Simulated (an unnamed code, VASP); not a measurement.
**One calculation of Ga, two programs**

```
Ga
1.0
     2.71648    0.00000    0.00000
     0.00000    2.71648    0.00000
     0.00000    0.00000    2.71648
Ga
1
Direct
  0.00000 0.00000 0.00000
```

Alike in both runs: task single point; functional HF; k mesh 5 × 5 × 5; occupations fermi-dirac, width 0.05 eV; no spin polarisation.

|  | VASP | unnamed code |
| --- | --- | --- |
| version | VASP 6.6.1 | unnamed code |
| potentials or method | VASP PAW PBE potentials, release 64 (Ga_d) | unnamed-code PAW |
| plane-wave cutoff (eV) | 520 | 420 |
| valence electrons in the cell | 13 | 13 |

The unnamed code gave:

| Property | Result |
| --- | --- |
| gap on the k mesh at the Fermi level (eV) | none |
| pressure (GPa) | 5.0 |

Question: Which values does VASP return?

Answer: gap on the k mesh at the Fermi level (eV): none; pressure (GPa): 4.6.

VASP's potentials were made for PBE, not for HF. A gap of «none» marks a metal or a gap that the smearing closes.

The k mesh is coarse, so the values compare programs but aren't converged.

Time and hardware:

|  | VASP | unnamed code |
| --- | --- | --- |
| wall time | not given | 5.4 s |
| run on | 1 core | 2 threads |
| processor | Intel Xeon Platinum 8488C (Sapphire Rapids) | AMD EPYC 7R13 (Zen 3) |
| GPUs | none | 1 NVIDIA H100 GPU |
| launch command | `mpirun -np 1 vasp_std > vasp.out` | not recorded |

Each time is that of a single run on a shared host, so it is rough. A time includes anything else that the run computed. The unnamed code was a development build.
